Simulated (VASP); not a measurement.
# NaGa15N15 (a cell with a defect) in VASP: single point with PBE

Aim: the single point of NaGa15N15 (a cell with a defect) with PBE.

Program: VASP 6.6.1. These are calculated values, not measurements. Logs are shortened: lines on timing, memory, paths and dates and some standing lists are left out, and cuts for length are marked.

### 1 The cell of the first run

The cell holds a defect, 31 atoms: a = 6.437 Å, b = 6.437 Å, c = 10.487 Å, α = 90.00°, β = 90.00°, γ = 120.00°.

### 2 Single point, PBE

File INCAR:

```
SYSTEM = NaGa15N15
PREC = Accurate
ENCUT = 520
EDIFF = 1E-6
ISMEAR = -1
SIGMA = 0.01
LREAL = Auto
LASPH = .True.
NELM = 120
ALGO = Normal
ISIF = 2
LWAVE = .False.
LCHARG = .False.
GGA = PE
NBANDS = 160
NELECT = 276.0
GGA_COMPAT = .False.
```

File KPOINTS:

```
Automatic mesh
0
Gamma
  2 2 2
  0.5 0.5 0.5
```

File POSCAR:

```
NaGa15N15
1.0
    6.4372426918      0.0000000000      0.0000000000
   -3.2186213459      5.5748157015      0.0000000000
    0.0000000000      0.0000000000     10.4870679887
Ga N Na
15 15 1
Direct
    0.3402974849      0.1668127828      0.2022496462
    0.1208255356      0.3496795898      0.5130069695
    0.3433643306      0.1687810227      0.7525761239
    0.1660676006      0.3379988378      0.9957595920
    0.3427054411      0.6677262974      0.2500318467
    0.1330332041      0.7763507190      0.5137712773
    0.3447436566      0.6680050726      0.7517619047
    0.1664012131      0.8281306944      0.9947174673
    0.8399806763      0.1636213454      0.2501413810
    0.8281433653      0.1645079346      0.7521348738
    0.6766421678      0.3398660930      0.9948206514
    0.8432685197      0.6760317319      0.2499547769
    0.6787671451      0.8415453746      0.5035882841
    0.8297414008      0.6588448112      0.7518341885
    0.6698772779      0.8356560949      1.0011876248
    0.1722131298      0.3373319645      0.1879256925
    0.3350177924      0.1677697047      0.9451794583
    0.1683186036      0.3307628817      0.6913788739
    0.3420194916      0.6657856210      0.4404575627
    0.1726379299      0.8283579958      0.1868747815
    0.3386397255      0.6686955162      0.9381129881
    0.1709560299      0.8324953031      0.6932656545
    0.8375621232      0.1574646701      0.4326618748
    0.6796628085      0.3399756384      0.1907081643
    0.8359076441      0.1663081002      0.9408980833
    0.6685555103      0.3319213463      0.6982193177
    0.8579960187      0.7050661331      0.4314273490
    0.6704832329      0.8337960000      0.1878933916
    0.8363253305      0.6713746683      0.9407028089
    0.6729179868      0.8339179413      0.6901093712
    0.6038654553      0.3146108428      0.4843453124
```

Potentials or basis: VASP PAW PBE potentials, release 64 (Ga_d, N, Na_pv).

Launch:

```
$ cat potpaw_PBE.64/Ga_d/POTCAR potpaw_PBE.64/N/POTCAR potpaw_PBE.64/Na_pv/POTCAR > POTCAR
$ mpirun -np 1 vasp_std > vasp.out
```

OUTCAR:

```text
SYSTEM = NaGa15N15
   PREC = Accurate
   ENCUT = 520
   EDIFF = 1E-6
   ISMEAR = -1
   LREAL = Auto
   LASPH = .True.
   NELM = 120
   ISIF = 2
   GGA = PE
   NELECT = 276.0

 ion  position               nearest neighbor table
   1  0.340  0.167  0.202-  16 1.89  20 1.89  24 1.90  11 2.87   8 2.88   4 2.90
   2  0.121  0.350  0.513-  23 1.82  18 1.91  19 1.96   6 2.71
   3  0.343  0.169  0.753-  26 1.90  22 1.98  18 1.99  17 2.02
   4  0.166  0.338  0.996-  25 1.93  21 1.94  17 1.96  16 2.02   1 2.90
   5  0.343  0.668  0.250-  28 1.94  16 1.95  20 1.96  19 2.00
   6  0.133  0.776  0.514-  27 1.81  22 1.91  19 1.97   2 2.71
   7  0.345  0.668  0.752-  30 1.94  21 1.95  22 1.98  18 1.98
   8  0.166  0.828  0.995-  29 1.93  21 1.94  17 1.96  20 2.02   1 2.88
   9  0.840  0.164  0.250-  23 1.91  28 1.95  16 1.96  24 1.98
  10  0.828  0.165  0.752-  26 1.91  30 1.96  25 1.98  18 2.00
  11  0.677  0.340  0.995-  29 1.93  25 1.94  17 1.97  24 2.05   1 2.87
  12  0.843  0.676  0.250-  27 1.91  20 1.95  28 1.95  24 1.97
  13  0.679  0.842  0.504-  23 1.91  27 1.92  30 1.96  19 1.99
  14  0.830  0.659  0.752-  26 1.91  30 1.96  29 1.98  22 2.00
  15  0.670  0.836  0.001-  25 1.95  29 1.95  28 1.96  21 1.96
  16  0.172  0.337  0.188-   1 1.89   5 1.95   9 1.96   4 2.02
  17  0.335  0.168  0.945-   8 1.96   4 1.96  11 1.97   3 2.02
[... 11 lines left out ...]
  29  0.836  0.671  0.941-   8 1.93  11 1.93  15 1.95  14 1.98
  30  0.673  0.834  0.690-   7 1.94  10 1.96  13 1.96  14 1.96
  31  0.604  0.315  0.484-  23 2.26  26 2.27  27 2.28

  LATTYP: Found a hexagonal cell.
 ALAT       =     6.4372426918
 C/A-ratio  =     1.6291242215

  Lattice vectors:

 A1 = (   6.4372426918,   0.0000000000,   0.0000000000)
 A2 = (  -3.2186213459,   5.5748157015,   0.0000000000)
 A3 = (   0.0000000000,   0.0000000000,  10.4870679887)

Analysis of symmetry for initial positions (statically):
=====================================================================
 Subroutine PRICEL returns:
 Original cell was already a primitive cell.

 Routine SETGRP: Setting up the symmetry group for a
 hexagonal supercell.

 Subroutine GETGRP returns: Found  1 space group operations
 (whereof  1 operations were pure point group operations)
 out of a pool of 24 trial point group operations.

The static configuration has the point symmetry C_1 .

Analysis of symmetry for dynamics (positions and initial velocities):
=====================================================================
 Subroutine PRICEL returns:
 Original cell was already a primitive cell.

 Routine SETGRP: Setting up the symmetry group for a
 hexagonal supercell.

 Subroutine GETGRP returns: Found  1 space group operations
 (whereof  1 operations were pure point group operations)
 out of a pool of 24 trial point group operations.

The dynamic configuration has the point symmetry C_1 .

 Subroutine INISYM returns: Found  1 space group operations
 (whereof  1 operations are pure point group operations),
 and found     1 'primitive' translations

----------------------------------------------------------------------------------------

                                     Primitive cell

  volume of cell :     376.3436

  direct lattice vectors                    reciprocal lattice vectors
     6.437242692  0.000000000  0.000000000     0.155346015  0.089689064  0.000000000
    -3.218621346  5.574815702  0.000000000     0.000000000  0.179378127  0.000000000
     0.000000000  0.000000000 10.487067989     0.000000000  0.000000000  0.095355537

  length of vectors
     6.437242692  6.437242692 10.487067989     0.179378127  0.179378127  0.095355537

  position of ions in fractional coordinates (direct lattice)
     0.340297485  0.166812783  0.202249646
     0.120825536  0.349679590  0.513006969
     0.343364331  0.168781023  0.752576124
     0.166067601  0.337998838  0.995759592
     0.342705441  0.667726297  0.250031847
     0.133033204  0.776350719  0.513771277
[... 23 lines left out ...]
     0.672917987  0.833917941  0.690109371
     0.603865455  0.314610843  0.484345312

  ion indices of the primitive-cell ions
   primitive index   ion index
                 1           1
                 2           2
                 3           3
                 4           4
                 5           5
                 6           6
[... 23 lines left out ...]
                30          30
                31          31

----------------------------------------------------------------------------------------

 KPOINTS: Automatic mesh

Automatic generation of k-mesh.
 Grid dimensions read from file:
 generate k-points for:    2    2    2

 Generating k-lattice:

  Cartesian coordinates                     Fractional coordinates (reciprocal lattice)
     0.077673008  0.044844532  0.000000000     0.500000000 -0.000000000  0.000000000
     0.000000000  0.089689064  0.000000000     0.000000000  0.500000000  0.000000000
     0.000000000  0.000000000  0.047677769     0.000000000  0.000000000  0.500000000

  Length of vectors
     0.089689064  0.089689064  0.047677769

  Shift w.r.t. Gamma in fractional coordinates (k-lattice)
     0.500000000  0.500000000  0.500000000

 Subroutine IBZKPT returns following result:
 ===========================================

 Found     12 irreducible k-points:

 Following reciprocal coordinates:
            Coordinates               Weight
  0.250000  0.250000  0.250000      2.000000
 -0.250000  0.500000  0.250000      2.000000
  0.500000  0.250000  0.250000      2.000000
 -0.250000 -0.250000  0.250000      2.000000
  0.250000  0.500000  0.250000      2.000000
  0.500000 -0.250000  0.250000      2.000000
 -0.250000  0.250000  0.250000      2.000000
 -0.250000  0.000000  0.250000      2.000000
  0.000000 -0.250000  0.250000      2.000000
  0.250000 -0.250000  0.250000      2.000000
  0.250000 -0.000000  0.250000      2.000000
  0.000000  0.250000  0.250000      2.000000
   k-points           NKPTS =     12   k-points in BZ     NKDIM =     12   number of bands    NBANDS=    160
   number of dos      NEDOS =    301   number of ions     NIONS =     31
   total plane-waves  NPLWV = 184320
   dimension x,y,z NGX =    48 NGY =   48 NGZ =   80
   dimension x,y,z NGXF=    96 NGYF=   96 NGZF=  160
   ions per type =              15  15   1
   NGX,Y,Z   is equivalent  to a cutoff of  12.40, 12.40, 12.68 a.u.
   NGXF,Y,Z  is equivalent  to a cutoff of  24.79, 24.79, 25.36 a.u.
 SYSTEM =  NaGa15N15
   PREC   = accura    normal or accurate (medium, high low for compatibility)
   ISTART =      0    job   : 0-new  1-cont  2-samecut
   ICHARG =      2    charge: 1-file 2-atom 10-const
   ISPIN  =      1    spin polarized calculation?
   LNONCOLLINEAR =      F non collinear calculations
   LSORBIT =      F    spin-orbit coupling
   LASPH  =      T    aspherical Exc in radial PAW
   ENCUT  =  520.0 eV  38.22 Ry    6.18 a.u.  11.97 11.97 19.50*2*pi/ulx,y,z
   NELM   =    120;   NELMIN=  2; NELMDL= -5     # of ELM steps
   EDIFF  = 0.1E-05   stopping-criterion for ELM
   LREAL  =      T    real-space projection
   EDIFFG = 0.1E-04   stopping-criterion for IOM
   NSW    =      0    number of steps for IOM
   IBRION =     -1    ionic relax: 0-MD 1-quasi-New 2-CG
   NFREE  =      0    steps in history (QN), initial steepest desc. (CG)
   ISIF   =      2    stress and relaxation
   ISYM   =      2    0-nonsym 1-usesym 2-fastsym
   POTIM  = 0.5000    time-step for ionic-motion
   TEBEG  =    0.0;   TEEND  =   0.0 temperature during run
   PSTRESS=    0.0 pullay stress
   NELECT =     276.0000    total number of electrons
   NUPDOWN=      -1.0000    fix difference up-down
   EMIN   =  10.00;   EMAX   =-10.00  energy-range for DOS
   EFERMI =   0.00;   METHOD = LEGACY
   ISMEAR =    -1;   SIGMA  =   0.01  broadening in eV -4-tet -1-fermi 0-gaus
   EFERMI_NEDOS =   21; number of points for ismear=-14 and -15
   IALGO  =     38    algorithm
   IMIX   =      4    mixing-type and parameters
     AMIX     =   0.40;   BMIX     =  1.00
     AMIX_MAG =   1.60;   BMIX_MAG =  1.00
  volume/ion in A,a.u.               =      12.14        81.93
  Fermi-wavevector in a.u.,A,eV,Ry     =   1.476329  2.789857 29.654525  2.179546
  Thomas-Fermi vector in A             =   2.590869
   LORBIT       =      0    0 simple, 1 ext, 2 COOP (PROOUT), +10 PAW based schemes
   GGA     = PE    functional components
[... 5 lines left out ...]
 non-spin polarized calculation
  energy-cutoff  :      520.00
  volume of cell :      376.34
 maximum number of plane-waves:     10144
   NGX = 23   NGY = 23   NGZ = 39

 number of electron     275.9999968 magnetization

 Free energy of the ion-electron system (eV)
  ---------------------------------------------------
  ext. energy  EPLUGINS =         0.00000000
  ---------------------------------------------------
  free energy    TOTEN  =      -186.21027898 eV

  energy without entropy =     -186.21027898  energy(sigma->0) =     -186.21027898

 E-fermi :   5.1970     XC(G=0): -11.2003

 val. band max:        4.9200791336   @ k =   0.2500  -0.0000   0.2500
 cond. band min:       6.0314485869   @ k =   0.2500  -0.0000   0.2500
 fundamental gap:      1.1113694533
 Fermi energy:         5.1969626693

 k-point     1 :       0.2500    0.2500    0.2500
  band No.  band energies     occupation
      1     -17.3635      2.00000
      2     -17.3039      2.00000
      3     -17.2766      2.00000
      4     -10.8486      2.00000
      5     -10.7010      2.00000
      6     -10.5828      2.00000
[... 142 lines left out ...]
    149      10.5899      0.00000
    150      10.7131      0.00000

 k-point     2 :      -0.2500    0.5000    0.2500
  band No.  band energies     occupation
      1     -17.3634      2.00000
      2     -17.3042      2.00000
      3     -17.2766      2.00000
      4     -10.8443      2.00000
      5     -10.7156      2.00000
      6     -10.6106      2.00000
[... 1672 lines left out ...]
    149       9.8696      0.00000
    150      10.0773      0.00000
 [bands above 150 left out]

------------------------ aborting loop because EDIFF is reached ----------------------------------------

  FORCE on cell =-STRESS in cart. coord.  units (eV):
  Direction    XX          YY          ZZ          XY          YZ          ZX
  --------------------------------------------------------------------------------------
  -------------------------------------------------------------------------------------
  Total       -1.4278109      1.5541489      0.5460260     -2.2697911     -0.6413653     -0.8276171
  in kB       -6.0785051      6.6163539      2.3245527     -9.6630003     -2.7304331     -3.5233482
  external PRESSURE =       0.9541338 kB  Pullay stress =       0.0000000 kB

 VOLUME and BASIS-vectors are now :
 -----------------------------------------------------------------------------
  energy-cutoff  :      520.00
  volume of cell :      376.34
      direct lattice vectors                 reciprocal lattice vectors
     6.437242692  0.000000000  0.000000000     0.155346015  0.089689064  0.000000000
    -3.218621346  5.574815702  0.000000000     0.000000000  0.179378127  0.000000000
     0.000000000  0.000000000 10.487067989     0.000000000  0.000000000  0.095355537

 POSITION                                       TOTAL-FORCE (eV/Angst)
 -----------------------------------------------------------------------------------
      1.65367      0.92995      2.12101        -0.027233     -0.004565      0.048797
     -0.34770      1.94940      5.37994         0.023061     -0.041003     -0.025693
      1.66708      0.94092      7.89232        -0.005278      0.068660      0.014657
     -0.01887      1.88428     10.44260         0.061093     -0.029670      0.066320
      0.05692      3.72245      2.62210        -0.054559      0.032716      0.071807
     -1.64241      4.32801      5.38795        -0.017599      0.045010     -0.003856
[... 23 lines left out ...]
      1.64767      4.64894      7.23722         0.004881     -0.034942     -0.013803
      2.87462      1.75390      5.07936        -0.015000     -0.019112     -0.009940
 -----------------------------------------------------------------------------------
    total drift:                               -0.004584     -0.005979      0.019528

  FREE ENERGIE OF THE ION-ELECTRON SYSTEM (eV)
  ---------------------------------------------------
  free  energy   TOTEN  =      -186.2102789830 eV

  energy  without entropy=     -186.2102789830  energy(sigma->0) =     -186.21027898
```

It took 60 min on 1 thread of Intel Xeon 8259CL, shared host; peak memory 0.74 GiB.

What came out:

```
Free energy   : -186.2103 eV
Largest force : 0.253 eV/Å
```

Forces in eV/Å, atoms in the order of the input:
```
Ga  -0.027 -0.005  0.049
Ga   0.023 -0.041 -0.026
Ga  -0.005  0.069  0.015
Ga   0.061 -0.030  0.066
Ga  -0.055  0.033  0.072
Ga  -0.018  0.045 -0.004
Ga  -0.054  0.024  0.048
Ga   0.075  0.012  0.090
Ga  -0.029  0.021  0.163
Ga  -0.087  0.049  0.045
Ga   0.040 -0.062  0.022
Ga  -0.057  0.033  0.089
Ga   0.076  0.002  0.023
Ga  -0.081 -0.018  0.022
Ga   0.038 -0.015  0.074
N    0.000 -0.011 -0.081
N   -0.014 -0.030 -0.023
N    0.044  0.055 -0.050
N   -0.196 -0.098  0.002
N    0.091  0.123 -0.137
N   -0.017 -0.033 -0.092
N    0.055 -0.042 -0.151
N    0.234  0.043 -0.086
N   -0.108 -0.107 -0.090
N    0.024  0.027 -0.032
N   -0.073 -0.013  0.203
N    0.037  0.041 -0.021
N   -0.015 -0.007 -0.075
N    0.047 -0.011 -0.091
N    0.005 -0.035 -0.014
Na  -0.015 -0.019 -0.010
```

Levels at points of the mesh, in eV from the Fermi level:
| k point | band 136 | band 137 | band 138 | band 139 | band 140 | band 141 |
| --- | --- | --- | --- | --- | --- | --- |
| (0.25, 0.25, 0.25) | -1.23 | -0.69 | -0.42 | 1.38 | 3.09 | 3.22 |

Caveat: the k points lie up to 0.56 Å⁻¹ apart; the cell carries a net charge on a neutralising background, which shifts energy and pressure; the cell is charged against a uniform background, so pressure and absolute levels hang on convention.
